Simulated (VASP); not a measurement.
Here is a VASP 6.6.1 calculation.

The input INCAR:

```
SYSTEM = Rh
ALGO     = Normal         ! electronic algorithm
EDIFF    = 1E-6           ! SCF threshold, eV
EDIFFG   = -0.01          ! ionic threshold
ENCUT    = 600            ! plane-wave cutoff, eV
GGA      = PS             ! functional
IBRION   = 2              ! ionic algorithm
ISIF     = 3              ! what is computed and relaxed
ISMEAR   = -1             ! smearing method
LASPH    = .True.         ! aspherical terms in the spheres
LCHARG   = .False.        ! write CHGCAR
LREAL    = .False.        ! projectors in reciprocal space
LWAVE    = .False.        ! write WAVECAR
NELM     = 60             ! most SCF steps
NSW      = 80             ! ionic steps
PREC     = Accurate       ! precision mode
PSTRESS  = 200.0        
SIGMA    = 0.05           ! smearing width, eV
```

Contents of KPOINTS:

```
k-points
0
Gamma
  11 11 6
  0 0 0
```

File POSCAR:

```
Rh
1.0
    2.7309790422      0.0000000000      0.0000000000
   -1.3654895211      2.3650972278      0.0000000000
    0.0000000000      0.0000000000      4.4284890000
Rh
2
Direct
    0.3333333333      0.6666666667      0.2500000000
    0.6666666667      0.3333333333      0.7500000000
```

Potentials or basis: VASP PAW PBE potentials, release 64 (Rh_pv).

The run is started by

```console
$ cat potpaw_PBE.64/Rh_pv/POTCAR > POTCAR
$ mpirun -np 1 vasp_std > vasp.out
```

(1) Predict the relaxed volume.

(2) Predict the band gap on the k mesh.

(3) What does it give for the relaxed cell?

Results:

(1) 12.78 Å³/atom.

(2) zero (bands 15 and 16 overlap by 2.69 eV).

(3) a = 2.632 Å, b = 2.632 Å, c = 4.261 Å, α = 90.00°, β = 90.00°, γ = 120.00°.

Caveat: the cell is relaxed towards a set pressure, so the run minimises the enthalpy, not the energy; the PAW data sets were made with another functional, which shifts forces and pressure a little.

Cost: the PBEsol cell relaxation behind this (2 atoms in its input) took 61 s of wall time on one MPI rank of Intel Xeon Platinum 8559C (Emerald Rapids). The host was shared with other jobs.
